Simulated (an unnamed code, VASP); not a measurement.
**BAs: VASP beside the unnamed code**

Contents of INCAR:

```
SYSTEM = BAs
  ALGO = Normal
  EDIFF = 1E-6
  ENCUT = 500
  GGA_COMPAT = .FALSE.
  ISIF = 2
  ISMEAR = 0
  LASPH = .TRUE.
  LCHARG = .FALSE.
  LREAL = .FALSE.
  LWAVE = .FALSE.
  NBANDS = 11
  NELM = 120
  PREC = Accurate
  SIGMA = 0.01
```

Contents of KPOINTS:

```
k-points
0
G
  8 8 8
  0 0 0
```

Contents of POSCAR:

```
BAs
1.0
    0.0000000000      2.3659881175      2.3659881175
    2.3659881175      0.0000000000      2.3659881175
    2.3659881175      2.3659881175      0.0000000000
B As
1 1
Direct
    0.0000000000      0.0000000000      0.0000000000
    0.2500000000      0.2500000000      0.2500000000
```

Input for the unnamed code:

```yaml
crystal:
  lattice:
    - [0.0, 2.3659881175, 2.3659881175]
    - [2.3659881175, 0.0, 2.3659881175]
    - [2.3659881175, 2.3659881175, 0.0]
  atoms:
    - { symbol: B, position: [0.0, 0.0, 0.0] }
    - { symbol: As, position: [0.25, 0.25, 0.25] }
basis:
  ecutwfc: 420
kpoints:
  mp_grid: { grid: [8, 8, 8] }
  band_path:
    path:
      - [0.0, 0.0, 0.0]
      - [0.0, 0.0, 0.0]
      - [0.4012824825, 0.4012824825, 0.0]
      - [0.5, 0.5, 0.5]
      - [0.0045187045, 0.0045187045, 0.0]
      - [-0.0045187045, -0.0045187045, 0.0]
      - [0.0052177505, 0.0052177505, 0.0052177505]
      - [-0.0052177505, -0.0052177505, -0.0052177505]
      - [0.0045187045, 0.0045187045, 0.0]
      - [-0.0045187045, -0.0045187045, 0.0]
      - [0.4058011869, 0.4058011869, 0.0]
      - [0.396763778, 0.396763778, 0.0]
      - [0.4012824825, 0.4058011869, 0.0045187045]
      - [0.4012824825, 0.396763778, -0.0045187045]
      - [0.5052177505, 0.5052177505, 0.5052177505]
      - [0.4947822495, 0.4947822495, 0.4947822495]
      - [0.4968047934, 0.5031952066, 0.5]
      - [0.5031952066, 0.4968047934, 0.5]
    npoints: 1
hamiltonian:
  xc: lda
  pseudopotentials: { kind: paw, paw: { folder: soft_1 } }
scf:
  occupations: { method: fixed }
  n_extra_bands: 5
output:
  forces: true
  stress: true
  eigenvalues: true
```

Alike in both runs: task single point; functional LDA; k mesh 8 × 8 × 8; no spin polarisation.

```csv
,VASP,unnamed code
version,VASP 6.6.1,unnamed code
potentials or method,"VASP PAW LDA potentials, release 64 (B, As), cutoff 500 eV","scalar-relativistic, plane waves, PAW"
occupations,"gaussian, width 0.01 eV",fixed
valence electrons in the cell,8,18
```

|  | VASP | unnamed code | unnamed code less VASP |
| --- | --- | --- | --- |
| gap on the k mesh at the Fermi level (eV) | 1.11 | 1.12 | +0.009 |
| least direct gap on the mesh (eV) | 3.29 | 3.29 | +0.003 |
| pressure (GPa) | 1.0 | 0.0 | -1.00 |

LDA's correlation is that of Perdew and Zunger in VASP and of Perdew and Wang (1992) in the unnamed code. VASP's potentials hold 8 valence electrons a cell and the unnamed code's 18, so a difference there can come from the potentials and not from the codes.

Cost of the runs:

|  | VASP | unnamed code |
| --- | --- | --- |
| wall time | not given | 0.85 s |
| run on | 1 core | 4 threads |
| processor | Intel Xeon Platinum 8559C (Emerald Rapids) | Intel Xeon Platinum 8259CL (Skylake/Cascade Lake) |
| launch command | `mpirun -np 1 vasp_std > vasp.out` | `dft run input.yaml --threads 4 --pin off --max-ram 10240MiB --backend cpu --events-out ev --progress --plain --runs-dir out` |

Each run was timed once on a host shared with other jobs, which can slow it. A time includes anything else that the run computed. The unnamed code was a development build.
